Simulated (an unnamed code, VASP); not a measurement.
# Os in VASP and in the unnamed code

```
CELL_PARAMETERS angstrom
2.71752 0.00000 0.00000
-1.35876 2.35345 0.00000
0.00000 0.00000 4.28446
ATOMIC_POSITIONS crystal
Os 0.33333 0.66667 0.25000
Os 0.66667 0.33333 0.75000
```

Alike in both runs: task single point; functional LDA; k mesh 8 × 8 × 5; occupations fermi-dirac, width 0.1 eV; no spin polarisation.

|  | VASP | unnamed code |
| --- | --- | --- |
| version | VASP 6.6.1 | unnamed code |
| potentials or method | VASP PAW LDA potentials, release 64 (Os_sv_GW), cutoff 500 eV | plane waves (420 eV) with PAW, scalar-relativistic |
| valence electrons in the cell | 32 | 32 |

```csv
,VASP,unnamed code,unnamed code less VASP
pressure (GPa),-1.2,-0.5,+0.73
"traceless stress, the component that is largest in VASP (GPa)",1.32,1.17,-0.154
```

LDA's correlation is that of Perdew and Zunger in VASP and of Perdew and Wang (1992) in the unnamed code.

Neither program's run includes spin-orbit coupling.

Time and hardware:

|  | VASP | unnamed code |
| --- | --- | --- |
| wall time | not given | 0.63 s |
| run on | 1 core | 2 threads |
| processor | Intel Xeon 6975P-C (Granite Rapids) | Arm Neoverse V2 |
| launch command | `mpirun -np 1 vasp_std > vasp.out` | `dft run input.yaml --threads 2 --pin off --max-ram 5120MiB --backend cpu --events-out ev --progress --plain --runs-dir out` |

Each run was timed once on a host shared with other jobs, which can slow it. A run may also have computed things that aren't shown. The unnamed code was a development build.
